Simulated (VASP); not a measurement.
# Rb3Sn in VASP: a series of runs, part 2 of 2

VASP 6.6.1.

**3. Single point, PBE**

This run uses another cell than the first one, of 52.57 Å³/atom.

INCAR reads:

```
  PREC = Accurate
  ENCUT = 520
  EDIFF = 1E-6
  ISMEAR = -1
  SIGMA = 0.05
  LREAL = False
  LASPH = True
  NELM = 100
  ALGO = Normal
  ISIF = 2
  LWAVE = False
  LCHARG = False
  GGA = PE
  NBANDS = 28
```

KPOINTS reads:

```
Automatic mesh
0
Gamma
  5 5 5
```

POSCAR reads:

```
Rb3Sn
1.0
    0.0000000000      4.7198881881      4.7198881881
    4.7198881881      0.0000000000      4.7198881881
    4.7198881881      4.7198881881      0.0000000000
Sn Rb
1 3
Direct
    0.0000000000      0.0000000000      0.0000000000
    0.5000000000      0.5000000000      0.5000000000
    0.7500000000      0.7500000000      0.7500000000
    0.2500000000      0.2500000000      0.2500000000
```

Potentials or basis: VASP PAW PBE potentials, release 64 (Sn_d, Rb_sv).

Command:

```bash
$ cat potpaw_PBE.64/Sn_d/POTCAR potpaw_PBE.64/Rb_sv/POTCAR > POTCAR
$ mpirun -np 1 vasp_std > vasp.out
```

OUTCAR:

```text
PREC = Accurate
   ENCUT = 520
   EDIFF = 1E-6
   ISMEAR = -1
   LREAL = False
   LASPH = True
   NELM = 100
   ISIF = 2
   GGA = PE

 ion  position               nearest neighbor table
   1  0.000  0.000  0.000-   3 4.09   3 4.09   3 4.09   4 4.09   4 4.09   4 4.09   4 4.09   3 4.09
                             2 4.72   2 4.72   2 4.72   2 4.72   2 4.72   2 4.72
   2  0.500  0.500  0.500-   4 4.09   4 4.09   4 4.09   3 4.09   3 4.09   3 4.09   4 4.09   3 4.09
                             1 4.72   1 4.72   1 4.72   1 4.72   1 4.72   1 4.72
   3  0.750  0.750  0.750-   2 4.09   2 4.09   2 4.09   1 4.09   1 4.09   1 4.09   2 4.09   1 4.09
                             4 4.72   4 4.72   4 4.72   4 4.72   4 4.72   4 4.72
   4  0.250  0.250  0.250-   1 4.09   1 4.09   1 4.09   2 4.09   2 4.09   2 4.09   2 4.09   1 4.09
                             3 4.72   3 4.72   3 4.72   3 4.72   3 4.72   3 4.72

  LATTYP: Found a face centered cubic cell.
 ALAT       =     9.4397763762

  Lattice vectors:

 A1 = (   0.0000000000,   4.7198881881,   4.7198881881)
 A2 = (   4.7198881881,   0.0000000000,   4.7198881881)
 A3 = (   4.7198881881,   4.7198881881,   0.0000000000)

Analysis of symmetry for initial positions (statically):
=====================================================================
 Subroutine PRICEL returns:
 Original cell was already a primitive cell.

 Routine SETGRP: Setting up the symmetry group for a
 face centered cubic supercell.

 Subroutine GETGRP returns: Found 48 space group operations
 (whereof 48 operations were pure point group operations)
 out of a pool of 48 trial point group operations.

The static configuration has the point symmetry O_h .

Analysis of symmetry for dynamics (positions and initial velocities):
=====================================================================
 Subroutine PRICEL returns:
 Original cell was already a primitive cell.

 Routine SETGRP: Setting up the symmetry group for a
 face centered cubic supercell.

 Subroutine GETGRP returns: Found 48 space group operations
 (whereof 48 operations were pure point group operations)
 out of a pool of 48 trial point group operations.

The dynamic configuration has the point symmetry O_h .

 Subroutine INISYM returns: Found 48 space group operations
 (whereof 48 operations are pure point group operations),
 and found     1 'primitive' translations

----------------------------------------------------------------------------------------

                                     Primitive cell

  volume of cell :     210.2932

  direct lattice vectors                    reciprocal lattice vectors
     0.000000000  4.719888188  4.719888188    -0.105934713  0.105934713  0.105934713
     4.719888188  0.000000000  4.719888188     0.105934713 -0.105934713  0.105934713
     4.719888188  4.719888188  0.000000000     0.105934713  0.105934713 -0.105934713

  length of vectors
     6.674929888  6.674929888  6.674929888     0.183484305  0.183484305  0.183484305

  position of ions in fractional coordinates (direct lattice)
     0.000000000  0.000000000  0.000000000
     0.500000000  0.500000000  0.500000000
     0.750000000  0.750000000  0.750000000
     0.250000000  0.250000000  0.250000000

  ion indices of the primitive-cell ions
   primitive index   ion index
                 1           1
[... 31 lines left out ...]
            Coordinates               Weight
  0.000000  0.000000  0.000000      1.000000
  0.200000  0.000000  0.000000      8.000000
  0.400000  0.000000  0.000000      8.000000
  0.200000  0.200000  0.000000      6.000000
  0.400000  0.200000  0.000000     24.000000
 -0.400000  0.200000  0.000000     24.000000
 -0.200000  0.200000  0.000000     12.000000
  0.400000  0.400000  0.000000      6.000000
 -0.400000  0.400000  0.000000     12.000000
 -0.400000  0.400000  0.200000     24.000000
   k-points           NKPTS =     10   k-points in BZ     NKDIM =     10   number of bands    NBANDS=     28
   number of dos      NEDOS =    301   number of ions     NIONS =      4
   total plane-waves  NPLWV = 125000
   dimension x,y,z NGX =    50 NGY =   50 NGZ =   50
   dimension x,y,z NGXF=   100 NGYF=  100 NGZF=  100
   ions per type =               1   3
   NGX,Y,Z   is equivalent  to a cutoff of  12.45, 12.45, 12.45 a.u.
   NGXF,Y,Z  is equivalent  to a cutoff of  24.91, 24.91, 24.91 a.u.
 SYSTEM =  unknown system
   PREC   = accura    normal or accurate (medium, high low for compatibility)
   ISTART =      0    job   : 0-new  1-cont  2-samecut
   ICHARG =      2    charge: 1-file 2-atom 10-const
   ISPIN  =      1    spin polarized calculation?
   LNONCOLLINEAR =      F non collinear calculations
   LSORBIT =      F    spin-orbit coupling
   LASPH  =      T    aspherical Exc in radial PAW
   ENCUT  =  520.0 eV  38.22 Ry    6.18 a.u.  12.41 12.41 12.41*2*pi/ulx,y,z
   NELM   =    100;   NELMIN=  2; NELMDL= -5     # of ELM steps
   EDIFF  = 0.1E-05   stopping-criterion for ELM
   LREAL  =      F    real-space projection
   EDIFFG = 0.1E-04   stopping-criterion for IOM
   NSW    =      0    number of steps for IOM
   IBRION =     -1    ionic relax: 0-MD 1-quasi-New 2-CG
   NFREE  =      0    steps in history (QN), initial steepest desc. (CG)
   ISIF   =      2    stress and relaxation
   ISYM   =      2    0-nonsym 1-usesym 2-fastsym
   POTIM  = 0.5000    time-step for ionic-motion
   TEBEG  =    0.0;   TEEND  =   0.0 temperature during run
   PSTRESS=    0.0 pullay stress
   NELECT =      41.0000    total number of electrons
   NUPDOWN=      -1.0000    fix difference up-down
   EMIN   =  10.00;   EMAX   =-10.00  energy-range for DOS
   EFERMI =   0.00;   METHOD = LEGACY
   ISMEAR =    -1;   SIGMA  =   0.05  broadening in eV -4-tet -1-fermi 0-gaus
   EFERMI_NEDOS =   21; number of points for ismear=-14 and -15
   IALGO  =     38    algorithm
   IMIX   =      4    mixing-type and parameters
     AMIX     =   0.40;   BMIX     =  1.00
     AMIX_MAG =   1.60;   BMIX_MAG =  1.00
  volume/ion in A,a.u.               =      52.57       354.78
  Fermi-wavevector in a.u.,A,eV,Ry     =   0.949280  1.793879 12.260657  0.901133
  Thomas-Fermi vector in A             =   2.077548
   LORBIT       =      0    0 simple, 1 ext, 2 COOP (PROOUT), +10 PAW based schemes
   GGA     = PE    functional components
   LHFCALC =     F    Hartree Fock is set to
   AEXX    =    0.0000 exact exchange contribution
   IVDW    =     0    specifies the selected vdW correction
   LEPSILON=     F    determine dielectric tensor
   LRPA    =     F    only Hartree local field effects (RPA)
 non-spin polarized calculation
  energy-cutoff  :      520.00
  volume of cell :      210.29
 maximum number of plane-waves:      5769
 NGX is ok and might be reduce to    50
   NGX = 25   NGY = 25   NGZ = 25

 number of electron      41.0000001 magnetization

 Free energy of the ion-electron system (eV)
  ---------------------------------------------------
  ext. energy  EPLUGINS =         0.00000000
  ---------------------------------------------------
  free energy    TOTEN  =        -6.61985581 eV

  energy without entropy =       -6.54226892  energy(sigma->0) =       -6.58106237

 E-fermi :   1.2259     XC(G=0):  -7.0371

 val. band max:        1.2135792162   @ k =   0.2000   0.0000   0.0000
 cond. band min:       1.2338409608   @ k =   0.4000   0.2000   0.0000
 fundamental gap:      0.0202617446
 Fermi energy:         1.2259015803

 k-point     1 :       0.0000    0.0000    0.0000
  band No.  band energies     occupation
      1     -27.5090      2.00000
      2     -26.7723      2.00000
      3     -26.7631      2.00000
      4     -19.2925      2.00000
      5     -19.2925      2.00000
      6     -19.2925      2.00000
[... 299 lines left out ...]
     27       4.6881      0.00000
     28       4.9531      0.00000

------------------------ aborting loop because EDIFF is reached ----------------------------------------

  FORCE on cell =-STRESS in cart. coord.  units (eV):
  Direction    XX          YY          ZZ          XY          YZ          ZX
  --------------------------------------------------------------------------------------
  -------------------------------------------------------------------------------------
  Total       -0.3241348     -0.3241348     -0.3241348      0.0000000      0.0000000      0.0000000
  in kB       -2.4695122     -2.4695122     -2.4695122      0.0000000      0.0000000      0.0000000
  external PRESSURE =      -2.4695122 kB  Pullay stress =       0.0000000 kB

 VOLUME and BASIS-vectors are now :
 -----------------------------------------------------------------------------
  energy-cutoff  :      520.00
  volume of cell :      210.29
      direct lattice vectors                 reciprocal lattice vectors
     0.000000000  4.719888188  4.719888188    -0.105934713  0.105934713  0.105934713
     4.719888188  0.000000000  4.719888188     0.105934713 -0.105934713  0.105934713
     4.719888188  4.719888188  0.000000000     0.105934713  0.105934713 -0.105934713

 POSITION                                       TOTAL-FORCE (eV/Angst)
 -----------------------------------------------------------------------------------
      0.00000      0.00000      0.00000        -0.000000      0.000000      0.000000
      4.71989      4.71989      4.71989        -0.000000      0.000000      0.000000
      7.07983      7.07983      7.07983         0.000000     -0.000000     -0.000000
      2.35994      2.35994      2.35994        -0.000000     -0.000000      0.000000
 -----------------------------------------------------------------------------------
    total drift:                               -0.000000     -0.000000     -0.000000

  FREE ENERGIE OF THE ION-ELECTRON SYSTEM (eV)
  ---------------------------------------------------
  free  energy   TOTEN  =        -6.6198558119 eV

  energy  without entropy=       -6.5422689188  energy(sigma->0) =       -6.58106237
```

OSZICAR:

```text
N       E                     dE             d eps       ncg     rms          rms(c)
DAV:   1     0.336524062530E+03    0.33652E+03   -0.17716E+04   560   0.132E+03
DAV:   2     0.314118210000E+02   -0.30511E+03   -0.29644E+03   616   0.320E+02
DAV:   3    -0.428747132270E+01   -0.35699E+02   -0.35493E+02   692   0.117E+02
DAV:   4    -0.706893792452E+01   -0.27815E+01   -0.27494E+01   876   0.298E+01
DAV:   5    -0.721606420218E+01   -0.14713E+00   -0.14706E+00   828   0.539E+00    0.358E+00
DAV:   6    -0.670388270185E+01    0.51218E+00   -0.12448E+00   712   0.328E+00    0.242E+00
DAV:   7    -0.661423971796E+01    0.89643E-01   -0.59862E-01   808   0.242E+00    0.127E+00
DAV:   8    -0.662116774098E+01   -0.69280E-02   -0.95254E-02   700   0.156E+00    0.176E-01
DAV:   9    -0.661974395705E+01    0.14238E-02   -0.16003E-02   720   0.503E-01    0.988E-02
DAV:  10    -0.661981765529E+01   -0.73698E-04   -0.15105E-03   712   0.200E-01    0.354E-02
DAV:  11    -0.661984922693E+01   -0.31572E-04   -0.11270E-04   896   0.470E-02    0.203E-02
DAV:  12    -0.661985573172E+01   -0.65048E-05   -0.37888E-05   612   0.235E-02    0.451E-03
DAV:  13    -0.661985581192E+01   -0.80202E-07   -0.25157E-06   588   0.103E-02
   1 F= -.66198558E+01 E0= -.65810624E+01  d E =-.775869E-01
```

stdout:

```text
POSCAR found type information on POSCAR SnRb
 POSCAR found :  2 types and       4 ions
 scaLAPACK will be used
 LDA part: xc-table for (Slater+PW92), standard interpolation
 POSCAR, INCAR and KPOINTS ok, starting setup
 FFT: planning ... GRIDC
 FFT: planning ... GRID_SOFT
 FFT: planning ... GRID
 WAVECAR not read
 entering main loop
```

Run time: 2.1 min. Hardware: 1 thread of Intel Xeon 8259CL, shared host; peak memory 0.36 GiB.

Results:

```yaml
Free_energy: -6.6199 eV
Pressure: -0.2 GPa
Band_gap_on_the_k_mesh: zero (an odd number of electrons rules out a gap without spin polarisation)
```

Caveat: spin-orbit coupling is left out, which moves the levels of the heavy elements.

**4. Single point, PBE**

This run uses another cell than the first one, of 53.58 Å³/atom.

INCAR reads:

```
ALGO = Normal ; EDIFF = 1E-6
ENCUT = 520 ; GGA = PE
ISIF = 2 ; ISMEAR = -1
LASPH = T ; LCHARG = F
LREAL = F ; LWAVE = F
NBANDS = 28 ; NELM = 60
PREC = Accurate ; SIGMA = 0.05
```

KPOINTS reads:

```
k-points
0
Gamma
  5 5 5
```

POSCAR reads:

```
Rb3Sn
1.0
    0.0000000000      4.7499519807      4.7499519807
    4.7499519807      0.0000000000      4.7499519807
    4.7499519807      4.7499519807      0.0000000000
Sn Rb
1 3
Direct
    0.0000000000      0.0000000000      0.0000000000
    0.5000000000      0.5000000000      0.5000000000
    0.7500000000      0.7500000000      0.7500000000
    0.2500000000      0.2500000000      0.2500000000
```

Command:

```bash
$ cat potpaw_PBE.64/Sn_d/POTCAR potpaw_PBE.64/Rb_sv/POTCAR > POTCAR
$ mpirun -np 1 vasp_std > vasp.out
```

It took 2.1 min on 1 thread of Intel Xeon 8259CL, shared host; peak memory 0.36 GiB.

It converged, with:

```yaml
Free_energy: -6.6125 eV
Pressure: -0.4 GPa
Band_gap_on_the_k_mesh: zero (an odd number of electrons rules out a gap without spin polarisation)
```

Levels at points of the mesh, in eV from the Fermi level:
| k point | band 17 | band 18 | band 19 | band 20 | band 21 | band 22 | band 23 | band 24 |
| --- | --- | --- | --- | --- | --- | --- | --- | --- |
| (0.00, 0.00, 0.00) | -12.07 | -6.01 | -0.08 | 0.03 | 0.03 | 0.03 | 1.98 | 1.98 |

Caveat: spin-orbit coupling is left out, which moves the levels of the heavy elements.

**5. Single point, PBE (atoms moved at random)**

INCAR reads:

```
  PREC = Accurate
  ENCUT = 520
  EDIFF = 1E-6
  ISMEAR = -1
  SIGMA = 0.05
  LREAL = F
  LASPH = T
  NELM = 60
  ALGO = Fast
  ISIF = 2
  LWAVE = F
  LCHARG = F
  GGA = PE
  NBANDS = 28
```

KPOINTS reads:

```
regular mesh
0
Gamma
  5 5 5
```

POSCAR reads:

```
Rb3Sn
1.0
    0.0000000000      4.6585840000      4.6585840000
    4.6585840000      0.0000000000      4.6585840000
    4.6585840000      4.6585840000      0.0000000000
Sn Rb
1 3
Direct
    0.0020750000     -0.0028320000      0.0052430000
    0.4964890000      0.4916860000      0.5034750000
    0.7512180000      0.7486150000      0.7390310000
    0.2484800000      0.2507630000      0.2481560000
```

Command:

```bash
$ cat potpaw_PBE.64/Sn_d/POTCAR potpaw_PBE.64/Rb_sv/POTCAR > POTCAR
$ mpirun -np 1 vasp_std > vasp.out
```

It took 23 min on 1 thread of Intel Xeon 8259CL, shared host; peak memory 0.55 GiB.

Results (log left out):

| Item | Value |
| --- | --- |
| Free energy | -6.6209 eV |
| Pressure | 0.0 GPa |
| Largest force | 0.079 eV/Å |
| Band gap on the k mesh | zero (an odd number of electrons rules out a gap without spin polarisation) |

Forces on the atoms (eV/Å):
```
Sn  -0.030 -0.047  0.010
Rb  -0.009 -0.025  0.033
Rb   0.051  0.054 -0.026
Rb  -0.012  0.018 -0.018
```

Levels at points of the mesh, in eV from the Fermi level:
```tsv
k point	band 17	band 18	band 19	band 20	band 21	band 22	band 23	band 24	band 25	band 26
(0.00, 0.00, 0.00)	-12.01	-6.03	0.00	0.01	0.02	0.08	1.95	1.95	2.94	2.95
```

Caveat: the cell differs from its parent crystal (atoms moved at random); spin-orbit coupling is left out, which moves the levels of the heavy elements.

**6. Summary**

```tsv
cell	gap on the mesh (eV)	pressure (GPa)
a = 6.632 Å, angles 60.0°, 4 atoms, atomic positions A	none	-0.1
a = 6.675 Å, angles 60.0°, 4 atoms, atomic positions A	none	-0.2
a = 6.717 Å, angles 60.0°, 4 atoms, atomic positions A	none	-0.4
a = 6.588 Å, angles 60.0°, 4 atoms, atomic positions B	none	0.0
```

Alike in all rows: task single point; level PBE; potentials or basis VASP PAW PBE potentials, release 64 (Sn_d, Rb_sv); no spin polarisation; k mesh 5 × 5 × 5; cutoff (eV) 520; smearing fermi-dirac 0.05 eV.

Caveats: spin-orbit coupling is left out, which moves the levels of the heavy elements.

Total energies depend on the potentials used, so only differences within one code and one set of settings carry meaning.

The gap in the log of VASP goes by the Fermi energy; the results here count the filled bands.